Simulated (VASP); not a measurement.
# Hf7NO16 (a cell with a defect): single point with LDA

The system is Hf7NO16 (a cell with a defect).

```xyz
24
Lattice="-0.8929 5.2125 5.2776 4.2687 0.0000 5.2726 5.1616 5.2125 -0.0050" Properties=species:S:1:pos:R:3 pbc="T T T"
Hf    0.8913    2.4210    3.7069
Hf    5.2083    7.5557    9.0783
Hf    8.2400    4.9892    4.1405
Hf    3.0008    4.8418    4.1727
Hf    3.3673    2.9516    1.4668
Hf    7.7358    7.8952    6.8198
Hf    0.3984    5.3779    6.3958
N     4.9000    5.9831    6.1399
O     6.7480    3.7976    5.0550
O     1.3214    3.9343    5.0939
O     2.4264    1.1711    2.6991
O     6.8118    6.5322    8.2649
O     7.2521    6.6817    5.2191
O     1.8960    6.5606    5.4865
O     1.9549    3.8011    2.6303
O     6.1442    9.0546    7.7212
O     0.0526    1.6287    1.9189
O     4.3571    6.8352    6.9122
O     4.6837    4.3476    0.8294
O     3.5578    4.2711    6.0694
O     4.3506    3.4996    3.3829
O     8.5381    8.6761    8.7626
O     4.5948    6.2831    4.8613
O     3.9175    6.0903    9.6977
```

```yaml
Program: VASP 6.6.1
Task: single point
Functional: LDA
Potentials_or_basis: VASP PAW LDA potentials, release 64 (Hf_pv, N, O)
Cutoff: 520 eV
k_mesh: 1 × 1 × 1, shifted
Occupations: fermi-dirac, width 0.01 eV
Spin: no spin polarisation
```

* Largest force: 0.706 eV/Å

Forces on the atoms (eV/Å):
```
Hf   0.060  0.220 -0.016
Hf  -0.002 -0.016  0.136
Hf   0.112 -0.108  0.233
Hf  -0.133 -0.026  0.153
Hf  -0.058  0.230 -0.061
Hf   0.111  0.300  0.208
Hf   0.029  0.021 -0.163
N   -0.213  0.177 -0.146
O    0.515 -0.345 -0.207
O    0.051  0.045 -0.110
O   -0.278 -0.048  0.107
O   -0.157  0.098  0.128
O    0.078  0.258 -0.130
O   -0.235  0.098  0.029
O    0.401 -0.470  0.341
O    0.208 -0.024  0.009
O    0.025  0.090  0.111
O   -0.075  0.067  0.030
O   -0.080 -0.033 -0.112
O   -0.261 -0.244 -0.342
O   -0.090 -0.046 -0.128
O    0.019 -0.074 -0.127
O   -0.079 -0.168  0.021
O    0.052 -0.001  0.034
```

Levels at points of the mesh, in eV from the Fermi level:
```
           k point  band 83  band 84  band 85  band 86  band 87  band 88  band 89  band 90
(0.25, 0.25, 0.25)    -0.97    -0.83    -0.54    -0.30     1.51     3.62     3.95     4.09
```

It took 97 s on 1 thread of Intel Xeon 8481C (shared host), peak memory 0.32 GiB.

Caveat: the k points lie up to 0.55 Å⁻¹ apart; the cell carries a net charge on a neutralising background, which shifts energy and pressure; the cell is charged against a uniform background, so pressure and absolute levels hang on convention; spin-orbit coupling is left out, which moves the levels of the heavy elements.
